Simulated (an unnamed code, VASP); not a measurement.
## ZnCu: VASP beside the unnamed code

```xyz
2
Lattice="2.9632 0.0000 0.0000 0.0000 2.9632 0.0000 0.0000 0.0000 2.9632" Properties=species:S:1:pos:R:3 pbc="T T T"
Zn    1.4816    1.4816    1.4816
Cu    0.0000    0.0000    0.0000
```

Alike in both runs: task relaxation of cell and atoms; functional LDA; k mesh 14 × 14 × 14; occupations gaussian, width 0.1 eV; no spin polarisation.

|  | VASP | unnamed code |
| --- | --- | --- |
| version | VASP 6.6.1 | unnamed code |
| potentials or method | VASP PAW LDA potentials, release 64 (Zn, Cu_sv_GW) | scalar-relativistic, plane waves, PAW |
| plane-wave cutoff (eV) | 820 | 420 |
| valence electrons in the cell | 31 | 31 |

|  | VASP | unnamed code | unnamed code less VASP |
| --- | --- | --- | --- |
| gap on the k mesh at the Fermi level, each at its own relaxed structure (eV) | none | none | - |
| relaxed volume (Å³/atom) | 11.86 | 11.81 | -0.050 |
| relaxed length of the cell vector where the two differ most in proportion (Å) | 2.873 | 2.869 | -0.0041 |

LDA's correlation is that of Perdew and Zunger in VASP and of Perdew and Wang (1992) in the unnamed code. A gap of «none» marks a metal or a gap that the smearing closes.

Cost of the runs:

|  | VASP | unnamed code |
| --- | --- | --- |
| wall time | not given | 19 s |
| run on | 1 core | 1 thread |
| processor | AMD EPYC 9R45 (Zen 5) | Arm Neoverse V1 |
| launch command | `mpirun -np 1 vasp_std > vasp.out` | `dft run input.yaml --threads 1 --pin off --max-ram 2560MiB --backend cpu --events-out ev --progress --plain --runs-dir out` |

Each time is that of a single run on a shared host, so it is rough. The unnamed code's time covers its whole relaxation, of 5 steps. The unnamed code was a development build.
